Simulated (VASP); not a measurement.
# Zr4GePd (F-43m) in VASP: notebook

Zr4GePd is run at these levels: PBE; tasks: single point, relaxation of cell and atoms.

Everything below comes from runs of VASP 6.6.1. Logs are shortened: lines on timing, memory, paths and dates and some standing lists are left out, and cuts for length are marked.

### Step 1. The cell of the first run

Symmetry: F-43m, No. 216, cubic system. Conventional cell: a = 7.425 Å, b = 7.425 Å, c = 7.425 Å, α = 90.00°, β = 90.00°, γ = 90.00°. Within 3.5 Å of Zr (site symmetry 3m) lie 6 Zr at 2.62 to 2.63 Å and 3 Ge at 3.08 Å and 3 Pd at 3.08 Å. Ge (site symmetry -43m) has 12 Zr at 3.08 Å and 4 Pd at 3.22 Å within 4.1 Å. Pd (site symmetry -43m) has 12 Zr at 3.08 Å and 4 Ge at 3.22 Å within 4.1 Å.

The cell was generated, and may not be a known phase.

### Step 2. Single point, PBE

INCAR

```
SYSTEM = Zr4GePd
ALGO = Normal
EDIFF = 1E-6
ENCUT = 500
GGA = PE
GGA_COMPAT = .False.
ISIF = 2
ISMEAR = 0
LASPH = .True.
LCHARG = .False.
LREAL = .False.
LWAVE = .False.
NBANDS = 45
NELM = 120
PREC = Accurate
SIGMA = 0.1
```

KPOINTS

```
k-points
0
Gamma
  4 4 4
  0 0 0
```

POSCAR

```
Zr4GePd
1.0
    0.0000000000      3.7125607700      3.7125607700
    3.7125607700      0.0000000000      3.7125607700
    3.7125607700      3.7125607700      0.0000000000
Zr Ge Pd
4 1 1
Direct
    0.8746559600      0.3751146800      0.3751146800
    0.3751146800      0.3751146800      0.3751146800
    0.3751146800      0.8746559600      0.3751146800
    0.3751146800      0.3751146800      0.8746559600
    0.7500000000      0.7500000000      0.7500000000
    0.0000000000      0.0000000000      0.0000000000
```

Potentials or basis: VASP PAW PBE potentials, release 64 (Zr_sv, Ge_d, Pd).

Started as:

```console
> cat potpaw_PBE.64/Zr_sv/POTCAR potpaw_PBE.64/Ge_d/POTCAR potpaw_PBE.64/Pd/POTCAR > POTCAR
> mpirun -np 1 vasp_std > vasp.out
```

OUTCAR:

```text
SYSTEM = Zr4GePd
   EDIFF = 1E-6
   ENCUT = 500
   GGA = PE
   ISIF = 2
   ISMEAR = 0
   LASPH = .True.
   LREAL = .False.
   NELM = 120
   PREC = Accurate

 ion  position               nearest neighbor table
   1  0.875  0.375  0.375-   2 2.62   3 2.62   4 2.62   2 2.63   4 2.63   3 2.63   5 3.08   5 3.08
                             5 3.08   6 3.08   6 3.08   6 3.08
   2  0.375  0.375  0.375-   1 2.62   3 2.62   4 2.62   4 2.63   3 2.63   1 2.63   5 3.08   5 3.08
                             5 3.08   6 3.08   6 3.08   6 3.08
   3  0.375  0.875  0.375-   1 2.62   2 2.62   4 2.62   4 2.63   2 2.63   1 2.63   5 3.08   5 3.08
                             5 3.08   6 3.08   6 3.08   6 3.08
   4  0.375  0.375  0.875-   1 2.62   2 2.62   3 2.62   2 2.63   3 2.63   1 2.63   5 3.08   5 3.08
                             5 3.08   6 3.08   6 3.08   6 3.08
   5  0.750  0.750  0.750-   1 3.08   3 3.08   4 3.08   2 3.08   2 3.08   2 3.08   3 3.08   4 3.08
                             1 3.08   4 3.08   3 3.08   1 3.08
   6  0.000  0.000  0.000-   1 3.08   3 3.08   1 3.08   4 3.08   3 3.08   4 3.08   2 3.08   2 3.08
                             2 3.08   1 3.08   3 3.08   4 3.08

  LATTYP: Found a face centered cubic cell.
 ALAT       =     7.4251215400

  Lattice vectors:

 A1 = (   0.0000000000,   3.7125607700,   3.7125607700)
 A2 = (   3.7125607700,   0.0000000000,   3.7125607700)
 A3 = (   3.7125607700,   3.7125607700,   0.0000000000)

Analysis of symmetry for initial positions (statically):
=====================================================================
 Subroutine PRICEL returns:
 Original cell was already a primitive cell.

 Routine SETGRP: Setting up the symmetry group for a
 face centered cubic supercell.

 Subroutine GETGRP returns: Found 24 space group operations
 (whereof 24 operations were pure point group operations)
 out of a pool of 48 trial point group operations.

The static configuration has the point symmetry T_d .

Analysis of symmetry for dynamics (positions and initial velocities):
=====================================================================
 Subroutine PRICEL returns:
 Original cell was already a primitive cell.

 Routine SETGRP: Setting up the symmetry group for a
 face centered cubic supercell.

 Subroutine GETGRP returns: Found 24 space group operations
 (whereof 24 operations were pure point group operations)
 out of a pool of 48 trial point group operations.

The dynamic configuration has the point symmetry T_d .

 Subroutine INISYM returns: Found 24 space group operations
 (whereof 24 operations are pure point group operations),
 and found     1 'primitive' translations

----------------------------------------------------------------------------------------

                                     Primitive cell

  volume of cell :     102.3412

  direct lattice vectors                    reciprocal lattice vectors
     0.000000000  3.712560770  3.712560770    -0.134677930  0.134677930  0.134677930
     3.712560770  0.000000000  3.712560770     0.134677930 -0.134677930  0.134677930
     3.712560770  3.712560770  0.000000000     0.134677930  0.134677930 -0.134677930

  length of vectors
     5.250353792  5.250353792  5.250353792     0.233269018  0.233269018  0.233269018

  position of ions in fractional coordinates (direct lattice)
     0.874655960  0.375114680  0.375114680
     0.375114680  0.375114680  0.375114680
     0.375114680  0.874655960  0.375114680
     0.375114680  0.375114680  0.874655960
     0.750000000  0.750000000  0.750000000
     0.000000000  0.000000000  0.000000000

  ion indices of the primitive-cell ions
   primitive index   ion index
                 1           1
                 2           2
                 3           3
                 4           4
                 5           5
                 6           6

----------------------------------------------------------------------------------------

 KPOINTS: k-points

Automatic generation of k-mesh.
 Grid dimensions read from file:
 generate k-points for:    4    4    4

 Generating k-lattice:

  Cartesian coordinates                     Fractional coordinates (reciprocal lattice)
    -0.033669483  0.033669483  0.033669483     0.250000000  0.000000000  0.000000000
     0.033669483 -0.033669483  0.033669483     0.000000000  0.250000000  0.000000000
     0.033669483  0.033669483 -0.033669483     0.000000000  0.000000000  0.250000000

  Length of vectors
     0.058317254  0.058317254  0.058317254

  Shift w.r.t. Gamma in fractional coordinates (k-lattice)
     0.000000000  0.000000000  0.000000000

 Subroutine IBZKPT returns following result:
 ===========================================

 Found      8 irreducible k-points:

 Following reciprocal coordinates:
            Coordinates               Weight
  0.000000  0.000000  0.000000      1.000000
  0.250000  0.000000  0.000000      8.000000
  0.500000  0.000000  0.000000      4.000000
  0.250000  0.250000  0.000000      6.000000
  0.500000  0.250000  0.000000     24.000000
 -0.250000  0.250000  0.000000     12.000000
  0.500000  0.500000  0.000000      3.000000
 -0.250000  0.500000  0.250000      6.000000
   k-points           NKPTS =      8   k-points in BZ     NKDIM =      8   number of bands    NBANDS=     45
   number of dos      NEDOS =    301   number of ions     NIONS =      6
   total plane-waves  NPLWV =  64000
   dimension x,y,z NGX =    40 NGY =   40 NGZ =   40
   dimension x,y,z NGXF=    80 NGYF=   80 NGZF=   80
   ions per type =               4   1   1
   NGX,Y,Z   is equivalent  to a cutoff of  12.67, 12.67, 12.67 a.u.
   NGXF,Y,Z  is equivalent  to a cutoff of  25.33, 25.33, 25.33 a.u.
 SYSTEM =  Zr4GePd
   PREC   = accura    normal or accurate (medium, high low for compatibility)
   ISTART =      0    job   : 0-new  1-cont  2-samecut
   ICHARG =      2    charge: 1-file 2-atom 10-const
   ISPIN  =      1    spin polarized calculation?
   LNONCOLLINEAR =      F non collinear calculations
   LSORBIT =      F    spin-orbit coupling
   LASPH  =      T    aspherical Exc in radial PAW
   ENCUT  =  500.0 eV  36.75 Ry    6.06 a.u.   9.57  9.57  9.57*2*pi/ulx,y,z
   NELM   =    120;   NELMIN=  2; NELMDL= -5     # of ELM steps
   EDIFF  = 0.1E-05   stopping-criterion for ELM
   LREAL  =      F    real-space projection
   EDIFFG = 0.1E-04   stopping-criterion for IOM
   NSW    =      0    number of steps for IOM
   IBRION =     -1    ionic relax: 0-MD 1-quasi-New 2-CG
   NFREE  =      0    steps in history (QN), initial steepest desc. (CG)
   ISIF   =      2    stress and relaxation
   ISYM   =      2    0-nonsym 1-usesym 2-fastsym
   POTIM  = 0.5000    time-step for ionic-motion
   TEBEG  =    0.0;   TEEND  =   0.0 temperature during run
   PSTRESS=    0.0 pullay stress
   NELECT =      72.0000    total number of electrons
   NUPDOWN=      -1.0000    fix difference up-down
   EMIN   =  10.00;   EMAX   =-10.00  energy-range for DOS
   EFERMI =   0.00;   METHOD = LEGACY
   ISMEAR =     0;   SIGMA  =   0.10  broadening in eV -4-tet -1-fermi 0-gaus
   EFERMI_NEDOS =   21; number of points for ismear=-14 and -15
   IALGO  =     38    algorithm
   IMIX   =      4    mixing-type and parameters
     AMIX     =   0.40;   BMIX     =  1.00
     AMIX_MAG =   1.60;   BMIX_MAG =  1.00
  volume/ion in A,a.u.               =      17.06       115.11
  Fermi-wavevector in a.u.,A,eV,Ry     =   1.456025  2.751488 28.844461  2.120008
  Thomas-Fermi vector in A             =   2.572991
   LORBIT       =      0    0 simple, 1 ext, 2 COOP (PROOUT), +10 PAW based schemes
   GGA     = PE    functional components
   LHFCALC =     F    Hartree Fock is set to
   AEXX    =    0.0000 exact exchange contribution
   IVDW    =     0    specifies the selected vdW correction
   LEPSILON=     F    determine dielectric tensor
   LRPA    =     F    only Hartree local field effects (RPA)
 non-spin polarized calculation
 Gauss-broadening in eV      SIGMA  =   0.10
  energy-cutoff  :      500.00
  volume of cell :      102.34
 maximum number of plane-waves:      2637
 NGX is ok and might be reduce to    40

 number of electron      72.0000005 magnetization

 Free energy of the ion-electron system (eV)
  ---------------------------------------------------
  ext. energy  EPLUGINS =         0.00000000
  ---------------------------------------------------
  free energy    TOTEN  =       -41.12276430 eV

  energy without entropy =      -41.09653517  energy(sigma->0) =      -41.10964974

 E-fermi :  11.1630     XC(G=0): -12.3476

 val. band max:       11.1331047633   @ k =  -0.2500   0.5000   0.2500
 cond. band min:      11.2432468955   @ k =   0.2500   0.0000   0.0000
 fundamental gap:      0.1101421322
 Fermi energy:        11.1630480108

 k-point     1 :       0.0000    0.0000    0.0000
  band No.  band energies     occupation
      1     -37.3473      2.00000
      2     -36.5128      2.00000
      3     -36.5128      2.00000
      4     -36.5128      2.00000
      5     -17.8378      2.00000
      6     -16.0716      2.00000
[... 37 lines left out ...]
     44      16.0870      0.00000
     45      16.0889      0.00000

 k-point     2 :       0.2500    0.0000    0.0000
  band No.  band energies     occupation
      1     -37.2663      2.00000
      2     -36.6084      2.00000
      3     -36.5135      2.00000
      4     -36.5135      2.00000
      5     -17.5245      2.00000
      6     -15.9619      2.00000
[... 37 lines left out ...]
     44      15.7277      0.00000
     45      15.9202      0.00000

 k-point     3 :       0.5000    0.0000    0.0000
  band No.  band energies     occupation
      1     -37.1510      2.00000
      2     -36.7381      2.00000
      3     -36.5143      2.00000
      4     -36.5143      2.00000
      5     -17.1683      2.00000
      6     -15.8118      2.00000
[... 229 lines left out ...]
     44      13.7548      0.00000
     45      14.2093      0.00000

 k-point     8 :      -0.2500    0.5000    0.2500
  band No.  band energies     occupation
      1     -36.9513      2.00000
      2     -36.9453      2.00000
      3     -36.5160      2.00000
      4     -36.5159      2.00000
      5     -16.3851      2.00000
      6     -16.3753      2.00000
[... 37 lines left out ...]
     44      14.1357      0.00000
     45      15.1296      0.00000

------------------------ aborting loop because EDIFF is reached ----------------------------------------

  FORCE on cell =-STRESS in cart. coord.  units (eV):
  Direction    XX          YY          ZZ          XY          YZ          ZX
  --------------------------------------------------------------------------------------
  -------------------------------------------------------------------------------------
  Total       16.0280797     16.0280797     16.0280797      0.0000000      0.0000000      0.0000000
  in kB      250.9235166    250.9235166    250.9235166      0.0000000      0.0000000      0.0000000
  external PRESSURE =     250.9235166 kB  Pullay stress =       0.0000000 kB

 VOLUME and BASIS-vectors are now :
 -----------------------------------------------------------------------------
  energy-cutoff  :      500.00
  volume of cell :      102.34
      direct lattice vectors                 reciprocal lattice vectors
     0.000000000  3.712560770  3.712560770    -0.134677930  0.134677930  0.134677930
     3.712560770  0.000000000  3.712560770     0.134677930 -0.134677930  0.134677930
     3.712560770  3.712560770  0.000000000     0.134677930  0.134677930 -0.134677930

 POSITION                                       TOTAL-FORCE (eV/Angst)
 -----------------------------------------------------------------------------------
      2.78527      4.63985      4.63985         0.121375     -0.121375     -0.121375
      2.78527      2.78527      2.78527         0.121375      0.121375      0.121375
      4.63985      2.78527      4.63985        -0.121375      0.121375     -0.121375
      4.63985      4.63985      2.78527        -0.121375     -0.121375      0.121375
      5.56884      5.56884      5.56884         0.000000      0.000000      0.000000
      0.00000      0.00000      0.00000         0.000000      0.000000      0.000000
 -----------------------------------------------------------------------------------
    total drift:                               -0.000000     -0.000000     -0.000000

  FREE ENERGIE OF THE ION-ELECTRON SYSTEM (eV)
  ---------------------------------------------------
  free  energy   TOTEN  =       -41.1227643000 eV

  energy  without entropy=      -41.0965351713  energy(sigma->0) =      -41.10964974
```

Run time: 89 s. Hardware: 1 thread of Intel Xeon 8481C, shared host; peak memory 0.25 GiB.

Results:

| Item | Value |
| --- | --- |
| Free energy | -41.1228 eV |
| Pressure | 25.1 GPa |
| Largest force | 0.210 eV/Å |
| Band gap on the k mesh | zero (bands 36 and 37 overlap by 0.93 eV) |

Forces on the atoms (eV/Å):
```
Zr   0.121 -0.121 -0.121
Zr   0.121  0.121  0.121
Zr  -0.121  0.121 -0.121
Zr  -0.121 -0.121  0.121
Ge   0.000  0.000  0.000
Pd   0.000  0.000  0.000
```

Caveat: the k points lie up to 0.37 Å⁻¹ apart, too coarse for converged energies and pressures of a metal.

[end of part 1 of 2]

The gap in the log of VASP goes by the Fermi energy; the results here count the filled bands.